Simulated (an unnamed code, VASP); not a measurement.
**Two plane-wave programs on SiGe3**

```xyz
4
Lattice="3.7242 0.0000 0.0000 0.0000 3.7242 0.0000 0.0000 0.0000 5.2668" Properties=species:S:1:pos:R:3 pbc="T T T"
Si    1.8621    1.8621    2.6334
Ge    0.0000    0.0000    0.0000
Ge    1.8621    0.0000    3.9501
Ge    0.0000    1.8621    1.3167
```

Alike in both runs: task relaxation of cell and atoms; functional PBE; k mesh 6 × 6 × 4; occupations gaussian, width 0.1 eV; no spin polarisation.

|  | VASP | unnamed code |
| --- | --- | --- |
| version | VASP 6.6.1 | unnamed code |
| potentials or method | VASP PAW PBE potentials, release 64 (Si, Ge_d), cutoff 600 eV | scalar-relativistic, plane waves, PAW |
| valence electrons in the cell | 46 | 46 |

The unnamed code gave:

```
gap on the k mesh at the Fermi level, each at its own relaxed structure (eV) : 0.17
relaxed volume (Å³/atom)                                                     : 22.85
relaxed cell length with the largest relative difference (Å)                 : 4.016
```

Task: What did VASP give for the same quantities?

Result: gap on the k mesh at the Fermi level, each at its own relaxed structure (eV): 0.17; relaxed volume (Å³/atom): 22.89; relaxed cell length with the largest relative difference (Å): 4.021.

Noted on VASP's run: the volume moved by over 15 %.

Time and hardware:

|  | VASP | unnamed code |
| --- | --- | --- |
| wall time | not given | 92 s |
| run on | 1 core | 1 thread |
| processor | Intel Xeon 6975P-C (Granite Rapids) | Intel Xeon at 2.5 GHz (Skylake/Cascade Lake) |
| launch command | `mpirun -np 1 vasp_std > vasp.out` | `dft run input.yaml --threads 1 --pin off --max-ram 2560MiB --backend cpu --events-out ev --progress --plain --runs-dir out` |

Each run was timed once on a host shared with other jobs, which can slow it. The unnamed code's time covers its whole relaxation, of 7 steps. The unnamed code was a development build. These times show the scale of the cost.
